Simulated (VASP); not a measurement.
# Cu3O2 (R-3m) in VASP: notebook

The runs below take Cu3O2 through single point, relaxation of cell and atoms, with PBE.

All numbers are computed with VASP 6.6.1; they aren't measurements. Logs are shortened: lines on timing, memory, paths and dates and some standing lists are left out, and cuts for length are marked.

### 1 The cell of the first run

The structure is trigonal, space group R-3m (No. 166). Conventional cell: a = 2.910 Å, b = 2.910 Å, c = 20.915 Å, α = 90.00°, β = 90.00°, γ = 120.00°. Within 3.1 Å of Cu (site symmetry -3m) lie 6 O at 2.10 Å and 12 Cu at 2.91 to 3.06 Å. Cu (site symmetry 3m) has 3 O at 2.13 Å and 12 Cu at 2.50 to 3.06 Å within 3.1 Å. Within 3.1 Å of O (site symmetry 3m) lie 6 Cu at 2.10 to 2.13 Å and 9 O at 2.91 to 3.02 Å.

### 2 Single point, PBE

INCAR reads:

```
SYSTEM = Cu3O2
PREC = Accurate ; ENCUT = 520
EDIFF = 1E-6 ; ISMEAR = 0
SIGMA = 0.1 ; LREAL = .FALSE.
LASPH = .TRUE. ; NELM = 60
ALGO = Normal ; ISIF = 2
LWAVE = .FALSE. ; LCHARG = .FALSE.
GGA = PE ; NBANDS = 30
```

KPOINTS reads:

```
regular mesh
0
G
  6 6 6
  0 0 0
```

POSCAR reads:

```
Cu3O2
1.0
    1.4551980404      0.8401589804      6.9715463917
   -1.4551980404      0.8401589804      6.9715463917
    0.0000000000     -1.6803179607      6.9715463917
Cu O
3 2
Direct
    0.0000000000      0.0000000000      0.0000000000
    0.2109808641      0.2109808641      0.2109808641
    0.7890191359      0.7890191359      0.7890191359
    0.3931954678      0.3931954678      0.3931954678
    0.6068045322      0.6068045322      0.6068045322
```

Potentials or basis: VASP PAW PBE potentials, release 64 (Cu, O).

Command:

```
$ cat potpaw_PBE.64/Cu/POTCAR potpaw_PBE.64/O/POTCAR > POTCAR
$ mpirun -np 1 vasp_std > vasp.out
```

OUTCAR:

```text
SYSTEM = Cu3O2
   PREC = Accurate
   ENCUT = 520
   EDIFF = 1E-6
   ISMEAR = 0
   LREAL = .FALSE.
   LASPH = .TRUE.
   NELM = 60
   ISIF = 2
   GGA = PE

 ion  position               nearest neighbor table
   1  0.000  0.000  0.000-   5 2.10   5 2.10   4 2.10   4 2.10   5 2.10   4 2.10
   2  0.211  0.211  0.211-   5 2.13   5 2.13   5 2.13   3 2.50   3 2.50   3 2.50
   3  0.789  0.789  0.789-   4 2.13   4 2.13   4 2.13   2 2.50   2 2.50   2 2.50
   4  0.393  0.393  0.393-   1 2.10   1 2.10   1 2.10   3 2.13   3 2.13   3 2.13
   5  0.607  0.607  0.607-   1 2.10   1 2.10   1 2.10   2 2.13   2 2.13   2 2.13

  LATTYP: Found a trigonal (rhomboedric) cell.
 ALAT       =     7.1711873174
 COS(alpha) =     0.9176446031

  Lattice vectors:

 A1 = (   1.4551980404,   0.8401589804,   6.9715463917)
 A2 = (  -1.4551980404,   0.8401589804,   6.9715463917)
 A3 = (   0.0000000000,  -1.6803179607,   6.9715463917)

Analysis of symmetry for initial positions (statically):
=====================================================================
 Subroutine PRICEL returns:
 Original cell was already a primitive cell.

 Routine SETGRP: Setting up the symmetry group for a
 trigonal (rhombohedral) supercell.

 Subroutine GETGRP returns: Found 12 space group operations
 (whereof 12 operations were pure point group operations)
 out of a pool of 12 trial point group operations.

The static configuration has the point symmetry D_3d.

Analysis of symmetry for dynamics (positions and initial velocities):
=====================================================================
 Subroutine PRICEL returns:
 Original cell was already a primitive cell.

 Routine SETGRP: Setting up the symmetry group for a
 trigonal (rhombohedral) supercell.

 Subroutine GETGRP returns: Found 12 space group operations
 (whereof 12 operations were pure point group operations)
 out of a pool of 12 trial point group operations.

The dynamic configuration has the point symmetry D_3d.

 Subroutine INISYM returns: Found 12 space group operations
 (whereof 12 operations are pure point group operations),
 and found     1 'primitive' translations

----------------------------------------------------------------------------------------

                                     Primitive cell

  volume of cell :      51.1404
[... 94 lines left out ...]
   NELM   =     60;   NELMIN=  2; NELMDL= -5     # of ELM steps
   EDIFF  = 0.1E-05   stopping-criterion for ELM
   LREAL  =      F    real-space projection
   EDIFFG = 0.1E-04   stopping-criterion for IOM
   NSW    =      0    number of steps for IOM
   IBRION =     -1    ionic relax: 0-MD 1-quasi-New 2-CG
   NFREE  =      0    steps in history (QN), initial steepest desc. (CG)
   ISIF   =      2    stress and relaxation
   ISYM   =      2    0-nonsym 1-usesym 2-fastsym
   POTIM  = 0.5000    time-step for ionic-motion
   TEBEG  =    0.0;   TEEND  =   0.0 temperature during run
   PSTRESS=    0.0 pullay stress
   NELECT =      45.0000    total number of electrons
   NUPDOWN=      -1.0000    fix difference up-down
   EMIN   =  10.00;   EMAX   =-10.00  energy-range for DOS
   EFERMI =   0.00;   METHOD = LEGACY
   ISMEAR =     0;   SIGMA  =   0.10  broadening in eV -4-tet -1-fermi 0-gaus
   EFERMI_NEDOS =   21; number of points for ismear=-14 and -15
   IALGO  =     38    algorithm
   IMIX   =      4    mixing-type and parameters
     AMIX     =   0.40;   BMIX     =  1.00
     AMIX_MAG =   1.60;   BMIX_MAG =  1.00
  volume/ion in A,a.u.               =      10.23        69.02
  Fermi-wavevector in a.u.,A,eV,Ry     =   1.568764  2.964535 33.484228  2.461021
  Thomas-Fermi vector in A             =   2.670747
   LORBIT       =      0    0 simple, 1 ext, 2 COOP (PROOUT), +10 PAW based schemes
   GGA     = PE    functional components
   LHFCALC =     F    Hartree Fock is set to
   AEXX    =    0.0000 exact exchange contribution
   IVDW    =     0    specifies the selected vdW correction
   LEPSILON=     F    determine dielectric tensor
   LRPA    =     F    only Hartree local field effects (RPA)
 non-spin polarized calculation
 Gauss-broadening in eV      SIGMA  =   0.10
  energy-cutoff  :      520.00
  volume of cell :       51.14
 maximum number of plane-waves:      1412
 NGX is ok and might be reduce to    54

 number of electron      44.9999998 magnetization

 Free energy of the ion-electron system (eV)
  ---------------------------------------------------
  ext. energy  EPLUGINS =         0.00000000
  ---------------------------------------------------
  free energy    TOTEN  =       -22.53799218 eV

  energy without entropy =      -22.52500061  energy(sigma->0) =      -22.53149639

 E-fermi :   6.0350     XC(G=0): -12.3334

 val. band max:        6.0151008125   @ k =  -0.3333   0.3333   0.1667
 cond. band min:       6.0527757427   @ k =   0.5000   0.5000   0.3333
 fundamental gap:      0.0376749302
 Fermi energy:         6.0349820019

 k-point     1 :       0.0000    0.0000    0.0000
  band No.  band energies     occupation
      1     -13.1994      2.00000
      2     -12.5414      2.00000
      3      -1.6279      2.00000
      4       1.1678      2.00000
      5       1.7151      2.00000
      6       1.7151      2.00000
[... 781 lines left out ...]
     29      16.1911      0.00000
     30      16.9990      0.00000

 [... further k-points ...]

------------------------ aborting loop because EDIFF is reached ----------------------------------------

  FORCE on cell =-STRESS in cart. coord.  units (eV):
  Direction    XX          YY          ZZ          XY          YZ          ZX
  --------------------------------------------------------------------------------------
  -------------------------------------------------------------------------------------
  Total        0.1504178      0.1504178      0.1147275      0.0000000      0.0000000      0.0000000
  in kB        4.7124404      4.7124404      3.5942991      0.0000000      0.0000000      0.0000000
  external PRESSURE =       4.3397266 kB  Pullay stress =       0.0000000 kB

 VOLUME and BASIS-vectors are now :
 -----------------------------------------------------------------------------
  energy-cutoff  :      520.00
  volume of cell :       51.14
      direct lattice vectors                 reciprocal lattice vectors
     1.455198040  0.840158980  6.971546392     0.343595845  0.198375153  0.047813400
    -1.455198040  0.840158980  6.971546392    -0.343595845  0.198375153  0.047813400
     0.000000000 -1.680317961  6.971546392     0.000000000 -0.396750307  0.047813400

 POSITION                                       TOTAL-FORCE (eV/Angst)
 -----------------------------------------------------------------------------------
      0.00000      0.00000      0.00000         0.000000     -0.000000      0.000000
      0.00000      0.00000      4.41259         0.000000      0.000000      0.024583
      0.00000      0.00000     16.50205         0.000000     -0.000000     -0.024583
      0.00000      0.00000      8.22354         0.000000      0.000000      0.009586
      0.00000      0.00000     12.69110         0.000000     -0.000000     -0.009586
 -----------------------------------------------------------------------------------
    total drift:                                0.000000      0.000000     -0.000000

  FREE ENERGIE OF THE ION-ELECTRON SYSTEM (eV)
  ---------------------------------------------------
  free  energy   TOTEN  =       -22.5379921802 eV

  energy  without entropy=      -22.5250006075  energy(sigma->0) =      -22.53149639
```

stdout:

```text
POSCAR found type information on POSCAR CuO
 POSCAR found :  2 types and       5 ions
 scaLAPACK will be used
 LDA part: xc-table for (Slater+PW92), standard interpolation
 POSCAR, INCAR and KPOINTS ok, starting setup
 FFT: planning ... GRIDC
 FFT: planning ... GRID_SOFT
 FFT: planning ... GRID
 WAVECAR not read
 entering main loop
```

Run time: 3.1 min. Hardware: 1 thread of Intel Xeon 6975P-C (Granite Rapids), shared host; peak memory 0.4 GiB.

What came out:

| Item | Value |
| --- | --- |
| Free energy | -22.5380 eV |
| Pressure | 0.4 GPa |
| Largest force | 0.025 eV/Å |
| Band gap on the k mesh | zero (an odd number of electrons rules out a gap without spin polarisation) |

Forces on the atoms (eV/Å):
```
Cu   0.000  0.000  0.000
Cu   0.000  0.000  0.025
Cu   0.000  0.000 -0.025
O    0.000  0.000  0.010
O    0.000  0.000 -0.010
```

Stress tensor (GPa, compression positive):
```
0.47 0.00 0.00
0.00 0.47 0.00
0.00 0.00 0.36
```

Levels at points of the mesh, in eV from the Fermi level:
```
           k point  band 18  band 19  band 20  band 21  band 22  band 23  band 24  band 25  band 26  band 27
(0.00, 0.00, 0.00)    -1.68    -1.68    -1.37    -0.44    -0.44     0.35     0.35     4.30     4.32    10.41
(0.50, 0.00, 0.00)    -1.43    -1.24    -1.18    -0.56    -0.14     0.16     2.52     2.89     7.24     8.65
(0.50, 0.50, 0.00)    -1.44    -1.42    -1.26    -1.15    -0.38     0.51     2.23     3.63     7.04     7.06
(0.50, 0.50, 0.50)    -1.64    -1.61    -1.25    -0.95    -0.95     0.55     0.55     2.35     6.43     8.51
```

Caveat: the k points lie up to 0.42 Å⁻¹ apart, too coarse for converged energies and pressures of a metal. With open d or f shells a metallic result of PBE can be an artefact of self-interaction; +U or a hybrid may open a gap.

### 3 Relaxation of cell and atoms, PBE

This run uses another cell than the first one, of 12.12 Å³/atom.

INCAR reads:

```
PREC = Accurate
ENCUT = 600
EDIFF = 1E-6
ISMEAR = 0
SIGMA = 0.1
LREAL = False
LASPH = True
NELM = 60
ALGO = Normal
ISIF = 3
LWAVE = False
LCHARG = False
GGA = PE
IBRION = 2
NSW = 90
EDIFFG = -0.04
```

KPOINTS reads:

```
Automatic mesh
0
Gamma
  6 6 6
```

POSCAR reads:

```
Cu3O2
1.0
    1.5571070119      0.8989961525      7.2179808514
   -1.5571070119      0.8989961525      7.2179808514
    0.0000000000     -1.7979923049      7.2179808514
Cu O
3 2
Direct
    0.0000000000      0.0000000000      0.0000000000
    0.2095000000      0.2095000000      0.2095000000
    0.7905000000      0.7905000000      0.7905000000
    0.4000000000      0.4000000000      0.4000000000
    0.6000000000      0.6000000000      0.6000000000
```

Potentials or basis: VASP PAW PBE potentials, release 64 (Cu, O).

Command:

```
$ cat potpaw_PBE.64/Cu/POTCAR potpaw_PBE.64/O/POTCAR > POTCAR
$ mpirun -np 1 vasp_std > vasp.out
```

Run time: 25 min. Hardware: 1 thread of Intel Xeon 6975P-C (Granite Rapids), shared host; peak memory 0.57 GiB.

The run converged. Its results:

| Property | Result |
| --- | --- |
| Free energy | -22.5611 eV |
| Relaxed volume | 10.27 Å³/atom |
| Relaxed cell | a = 7.169 Å, b = 7.169 Å, c = 7.169 Å, α = 23.48°, β = 23.48°, γ = 23.48° |
| Space group after relaxing (to 0.1 Å) | R-3m (No. 166) |
| Energy gained by relaxing | 137.1 meV/atom |
| Ionic steps | 14 |
| Pressure after relaxing | -0.5 GPa |
| Largest force after relaxing | 0.030 eV/Å |
| Band gap on the k mesh | zero (an odd number of electrons rules out a gap without spin polarisation) |

Forces on the atoms (eV/Å):
```
Cu   0.000  0.000  0.000
Cu   0.000  0.000 -0.030
Cu   0.000  0.000  0.030
O    0.000  0.000  0.006
O    0.000  0.000 -0.006
```

The path:
```tsv
step	energy change (eV)	largest force (eV/Å)	pressure (GPa)	volume (Å³)
1	0.0000	0.6085	-17.39	60.62
2	-0.5545	0.7598	6.61	49.80
3	-0.5915	0.6515	0.16	51.64
4	-0.6268	0.4955	0.26	51.41
5	-0.6629	0.3183	1.87	50.74
6	-0.6648	0.2569	1.44	50.88
7	-0.6785	0.1051	-1.21	51.72
8	-0.6786	0.0994	-1.18	51.76
9	-0.6834	0.0879	0.26	51.25
10	-0.6835	0.0755	0.32	51.28
11	-0.6835	0.0672	0.22	51.30
12	-0.6849	0.0481	-0.07	51.33
13	-0.6850	0.0166	-0.48	51.37
14	-0.6853	0.0305	-0.51	51.36
```

Final structure:
```
CELL_PARAMETERS angstrom
1.45860 0.84212 6.96837
-1.45860 0.84212 6.96837
0.00000 -1.68425 6.96837
ATOMIC_POSITIONS crystal
Cu 0.00000 0.00000 0.00000
Cu 0.21125 0.21125 0.21125
Cu 0.78875 0.78875 0.78875
O 0.39316 0.39316 0.39316
O 0.60684 0.60684 0.60684
```

Levels at points of the mesh, in eV from the Fermi level:
```tsv
k point	band 18	band 19	band 20	band 21	band 22	band 23	band 24	band 25	band 26	band 27
(0.00, 0.00, 0.00)	-1.67	-1.67	-1.35	-0.44	-0.44	0.35	0.35	4.27	4.29	10.39
(0.50, 0.00, 0.00)	-1.42	-1.23	-1.18	-0.56	-0.14	0.16	2.51	2.90	7.21	8.64
(0.50, 0.50, 0.00)	-1.43	-1.41	-1.26	-1.15	-0.38	0.50	2.23	3.64	7.01	7.05
(0.50, 0.50, 0.50)	-1.63	-1.59	-1.22	-0.94	-0.94	0.55	0.55	2.32	6.39	8.50
```

Caveat: the k points lie up to 0.42 Å⁻¹ apart in the final cell, too coarse for converged energies and pressures of a metal; the volume moved by over 15 % at a fixed basis, so the end points are rough. With open d or f shells a metallic result of PBE can be an artefact of self-interaction; +U or a hybrid may open a gap.

### 4 Single point, PBE, collinear spin

This run uses another cell than the first one, of 12.12 Å³/atom.

INCAR reads:

```
PREC = Accurate
ENCUT = 520
EDIFF = 1E-6
ISMEAR = 0
SIGMA = 0.1
LREAL = False
LASPH = True
NELM = 150
ALGO = Normal
ISIF = 2
LWAVE = False
LCHARG = False
ISPIN = 2
MAGMOM = 1 1 1 0 0
LORBIT = 11
LMAXMIX = 4
GGA = PE
NBANDS = 34
```

KPOINTS reads:

```
regular mesh
0
Gamma
  6 6 6
```

POSCAR is that of step 3.

Command:

```
$ cat potpaw_PBE.64/Cu/POTCAR potpaw_PBE.64/O/POTCAR > POTCAR
$ mpirun -np 1 vasp_std > vasp.out
```

Wall time 8.3 min (1 thread of Intel Xeon 6975P-C (Granite Rapids), shared host); peak memory 0.59 GiB.

The run converged. Its results:

| Property | Result |
| --- | --- |
| Free energy | -21.8729 eV |
| Pressure | -17.3 GPa |
| Largest force | 0.607 eV/Å |
| Net moment | 0.00 μB per cell |
| Valence electrons inside the program's atomic spheres | Cu 9.61, 9.75 (each value once); O 4.85 |

Forces on the atoms (eV/Å):
```
Cu   0.000  0.000  0.000
Cu   0.000  0.000  0.607
Cu   0.000  0.000 -0.607
O    0.000  0.000 -0.254
O    0.000  0.000  0.254
```

Stress tensor (GPa, compression positive):
```
-16.30   0.00   0.00
  0.00 -16.30   0.00
  0.00   0.00 -19.28
```

Levels at points of the mesh, in eV from the Fermi level:
Spin up:
| k point | band 19 | band 20 | band 21 | band 22 | band 23 | band 24 | band 25 | band 26 |
| --- | --- | --- | --- | --- | --- | --- | --- | --- |
| (0.00, 0.00, 0.00) | -1.31 | -1.03 | -0.11 | -0.11 | 0.20 | 0.20 | 3.29 | 3.87 |
| (0.50, 0.00, 0.00) | -1.12 | -0.93 | -0.28 | -0.20 | -0.03 | 2.30 | 2.99 | 5.84 |
| (0.50, 0.50, 0.00) | -1.12 | -1.08 | -0.94 | -0.40 | 0.36 | 2.15 | 3.52 | 5.96 |
| (0.50, 0.50, 0.50) | -1.24 | -0.54 | -0.54 | -0.52 | 0.44 | 0.44 | 1.59 | 5.90 |
Spin down:
| k point | band 20 | band 21 | band 22 | band 23 | band 24 | band 25 |
| --- | --- | --- | --- | --- | --- | --- |
| (0.00, 0.00, 0.00) | -1.03 | -0.11 | -0.11 | 0.21 | 0.21 | 3.29 |
| (0.50, 0.00, 0.00) | -0.93 | -0.28 | -0.20 | -0.03 | 2.30 | 2.99 |
| (0.50, 0.50, 0.00) | -1.08 | -0.94 | -0.40 | 0.36 | 2.15 | 3.52 |
| (0.50, 0.50, 0.50) | -0.54 | -0.54 | -0.52 | 0.44 | 0.44 | 1.59 |

Caveat: the k points lie up to 0.39 Å⁻¹ apart.

### 5 Single point, PBE

This run uses another cell than the first one, of 10.25 Å³/atom.

INCAR reads:

```
ALGO     = Normal         # electronic algorithm
EDIFF    = 1E-6           # SCF threshold, eV
ENCUT    = 520            # plane-wave cutoff, eV
GGA      = PE             # functional
ISIF     = 2              # what is computed and relaxed
ISMEAR   = 0              # smearing method
LASPH    = True           # aspherical terms in the spheres
LCHARG   = False          # write CHGCAR
LREAL    = False          # projectors in reciprocal space
LWAVE    = False          # write WAVECAR
NBANDS   = 30             # bands
NELM     = 100            # most SCF steps
PREC     = Accurate       # precision mode
SIGMA    = 0.1            # smearing width, eV
```

KPOINTS reads:

```
k-points
0
Gamma
  15 15 15
```

POSCAR reads:

```
Cu3O2
1.0
    1.4625970674      0.8444308106      6.9179038482
   -1.4625970674      0.8444308106      6.9179038482
    0.0000000000     -1.6888616212      6.9179038482
Cu O
3 2
Direct
    0.0000000000      0.0000000000      0.0000000000
    0.2111318672      0.2111318672      0.2111318672
    0.7888681328      0.7888681328      0.7888681328
    0.3934398384      0.3934398384      0.3934398384
    0.6065601616      0.6065601616      0.6065601616
```

Command:

```
$ cat potpaw_PBE.64/Cu/POTCAR potpaw_PBE.64/O/POTCAR > POTCAR
$ mpirun -np 1 vasp_std > vasp.out
```

Wall time 34 min (1 thread of Intel Xeon 6975P-C (Granite Rapids), shared host); peak memory 0.69 GiB.

It converged, with:

```
Free energy            : -22.5185 eV
Pressure               : 0.3 GPa
Largest force          : 0.023 eV/Å
Band gap on the k mesh : zero (an odd number of electrons rules out a gap without spin polarisation)
```

Forces on the atoms (eV/Å):
```
Cu   0.000  0.000  0.000
Cu   0.000  0.000  0.023
Cu   0.000  0.000 -0.023
O    0.000  0.000  0.006
O    0.000  0.000 -0.006
```

Stress tensor (GPa, compression positive):
```
0.40 0.00 0.00
0.00 0.40 0.00
0.00 0.00 0.24
```

Levels at points of the mesh, in eV from the Fermi level:
| k point | band 18 | band 19 | band 20 | band 21 | band 22 | band 23 | band 24 | band 25 | band 26 | band 27 |
| --- | --- | --- | --- | --- | --- | --- | --- | --- | --- | --- |
| (0.00, 0.00, 0.00) | -1.75 | -1.75 | -1.41 | -0.52 | -0.52 | 0.26 | 0.26 | 4.19 | 4.21 | 10.42 |

### 6 Overview

```csv
task,spin,cell,k mesh,cutoff (eV),gap on the mesh (eV),pressure (GPa),largest force (eV/Å)
single point,off,"a = 7.171 Å, angles 23.4°, 5 atoms, atomic positions A",6 × 6 × 6,520,none,0.4,0.02
relaxation of cell and atoms,off,"relaxed from a = 7.439 Å, angles 24.2°, 5 atoms, atomic positions B",6 × 6 × 6,600,none,-0.5,0.03
single point,collinear,"a = 7.439 Å, angles 24.2°, 5 atoms, atomic positions B",6 × 6 × 6,520,none,-17.3,0.61
single point,off,"a = 7.121 Å, angles 23.7°, 5 atoms, atomic positions C",15 × 15 × 15,520,none,0.3,0.02
```

Alike in all rows: level PBE; potentials or basis VASP PAW PBE potentials, release 64 (Cu, O); smearing gaussian 0.1 eV.

Caveats: some runs use coarse meshes; the volume moved by over 15 % at a fixed basis, so the end points are rough (at least some runs).

Total energies depend on the potentials used, so only differences within one code and one set of settings carry meaning.

The gap in the log of VASP goes by the Fermi energy; the results here count the filled bands.